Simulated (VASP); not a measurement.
# Co: single point with LDA

Co:

```
Co
1.0
     2.42745    0.00000    0.00000
    -1.21372    2.10223    0.00000
     0.00000    0.00000    3.91271
Co
2
Direct
  0.33333 0.66667 0.25000
  0.66667 0.33333 0.75000
```

```json
{
 "Program": "VASP 6.6.1",
 "Task": "single point",
 "Functional": "LDA",
 "Potentials or basis": "VASP PAW LDA potentials, release 64 (Co_sv)",
 "Cutoff": "690 eV",
 "k mesh": "10 × 10 × 6",
 "Occupations": "gaussian, width 0.05 eV",
 "Spin": "collinear spin, ferromagnetic start",
 "Starting moments": "[2.5, 2.5] μB"
}
```

| Item | Value |
| --- | --- |
| Pressure | -1.3 GPa |
| Net moment | 2.92 μB per cell |
| Site moments | Co +1.49 μB |
| Valence electrons inside the program's atomic spheres | Co 15.14 |

Stress tensor (GPa, compression positive):
```
-1.39  0.00  0.00
 0.00 -1.39  0.00
 0.00  0.00 -1.16
```

Levels at points of the mesh, in eV from the Fermi level:
Spin up:
```
           k point  band 16  band 17  band 18  band 19  band 20  band 21
(0.00, 0.00, 0.00)    -1.78    -1.78    -0.49    -0.49    -0.13     7.25
(0.50, 0.00, 0.00)    -0.35    -0.21    -0.17     1.66     3.83    10.38
(0.00, 0.00, 0.50)    -2.64    -0.85    -0.85    -0.85    -0.85    16.04
(0.50, 0.00, 0.50)    -0.85    -0.24    -0.24     1.75     1.75     8.11
```
Spin down:
| k point | band 12 | band 13 | band 14 | band 15 | band 16 | band 17 | band 18 | band 19 |
| --- | --- | --- | --- | --- | --- | --- | --- | --- |
| (0.00, 0.00, 0.00) | -1.21 | -1.21 | -0.80 | -0.80 | -0.34 | -0.34 | 0.03 | 1.06 |
| (0.50, 0.00, 0.00) | -1.97 | -1.40 | -1.23 | -0.78 | 1.20 | 1.37 | 1.39 | 2.79 |
| (0.00, 0.00, 0.50) | -1.79 | -1.29 | -1.29 | -1.29 | -1.29 | 0.68 | 0.68 | 0.68 |
| (0.50, 0.00, 0.50) | -2.75 | -0.20 | -0.20 | 0.27 | 0.27 | 1.32 | 1.32 | 2.44 |

Wall time 3.3 min on 1 thread of AMD EPYC 7R43 64-Core Processor (Zen 3), with other jobs on the host, peak memory 0.15 GiB.
